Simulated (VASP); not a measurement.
A run of VASP 6.6.1:

Contents of INCAR:

```
SYSTEM = GaF
ALGO     = Normal         ! electronic algorithm
EDIFF    = 1E-6           ! SCF threshold, eV
ENCUT    = 600            ! plane-wave cutoff, eV
GGA      = PE             ! functional
GGA_COMPAT= .FALSE.      
ISIF     = 2              ! what is computed and relaxed
ISMEAR   = -1             ! smearing method
LASPH    = .TRUE.         ! aspherical terms in the spheres
LCHARG   = .FALSE.        ! write CHGCAR
LREAL    = .FALSE.        ! projectors in reciprocal space
LWAVE    = .FALSE.        ! write WAVECAR
NBANDS   = 17             ! bands
NELM     = 120            ! most SCF steps
PREC     = Accurate       ! precision mode
SIGMA    = 0.05           ! smearing width, eV
```

KPOINTS

```
k-points
0
G
  9 9 9
  0 0 0
```

File POSCAR:

```
GaF
1.0
    0.0000000000      2.5769602800      2.5769602800
    2.5769602800      0.0000000000      2.5769602800
    2.5769602800      2.5769602800      0.0000000000
Ga F
1 1
Direct
    0.2490470000      0.2369420000      0.2542170000
   -0.0037110000     -0.0095250000      0.0075270000
```

Potentials or basis: VASP PAW PBE potentials, release 64 (Ga_d, F).

Launch:

```console
$ cat potpaw_PBE.64/Ga_d/POTCAR potpaw_PBE.64/F/POTCAR > POTCAR
$ mpirun -np 1 vasp_std > vasp.out
```

Hardware: 1 thread of Intel(R) Xeon(R) Platinum 8259CL CPU @ 2.50GHz (Skylake/Cascade Lake), on a shared host.

**Question.** Estimate the wall time of this run.

**Answer.** Wall time 3.7 min on 1 thread of Intel(R) Xeon(R) Platinum 8259CL CPU @ 2.50GHz (Skylake/Cascade Lake), with other jobs on the host, peak memory 0.36 GiB. Counts: scf iterations 13, k points 365.
